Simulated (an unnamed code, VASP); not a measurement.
## NbSb: VASP beside the unnamed code

INCAR

```
PREC = Accurate
ENCUT = 520
EDIFF = 1E-6
ISMEAR = -1
SIGMA = 0.05
LREAL = False
LASPH = True
NELM = 80
ALGO = Normal
ISIF = 2
LWAVE = False
LCHARG = True
GGA = PS
LELF = True
LVHAR = True
NBANDS = 16
```

KPOINTS

```
Automatic mesh
0
Gamma
  10 10 10
```

File POSCAR:

```
NbSb
1.0
    0.0000000000      3.1470348721      3.1470348721
    3.1470348721      0.0000000000      3.1470348721
    3.1470348721      3.1470348721      0.0000000000
Nb Sb
1 1
Direct
    0.0000000000      0.0000000000      0.0000000000
    0.2500000000      0.2500000000      0.2500000000
```

Input for the unnamed code:

```yaml
crystal:
  lattice:
    - [0.0, 3.1470348721, 3.1470348721]
    - [3.1470348721, 0.0, 3.1470348721]
    - [3.1470348721, 3.1470348721, 0.0]
  atoms:
    - { symbol: Nb, position: [0.0, 0.0, 0.0] }
    - { symbol: Sb, position: [0.25, 0.25, 0.25] }
kpoints:
  mp_grid: { grid: [10, 10, 10] }
  band_path:
    path:
      - [0.0, 0.0, 0.0]
      - [-0.5, -0.5, 0.0]
      - [-0.375, -0.375, 0.25]
      - [-0.375, 0.0, 0.375]
      - [0.0, 0.0, 0.0]
      - [0.0, 0.0, 0.5]
      - [-0.5, -0.25, 0.25]
      - [-0.5, -0.5, 0.0]
    npoints: 5
scf:
  occupations: { method: fermi_dirac, width: 0.05 }
hamiltonian:
  xc: pbesol
  pseudopotentials: { kind: all_electron, lapw: { basis_error: 0.001 } }
output:
  forces: true
  stress: true
  eigenvalues: true
```

Alike in both runs: task single point; functional PBEsol; k mesh 10 × 10 × 10; occupations fermi-dirac, width 0.05 eV; no spin polarisation.

|  | VASP | unnamed code |
| --- | --- | --- |
| version | VASP 6.6.1 | unnamed code |
| potentials or method | VASP PAW PBE potentials, release 64 (Nb_sv, Sb), cutoff 520 eV | all-electron LAPW, scalar-relativistic |

|  | VASP | unnamed code | unnamed code less VASP |
| --- | --- | --- | --- |
| pressure (GPa) | -2.7 | -2.7 | -0.02 |

VASP's potentials were made for PBE, not for PBEsol. The unnamed code ran all-electron here, and VASP with PAW potentials.

Neither program's run includes spin-orbit coupling.
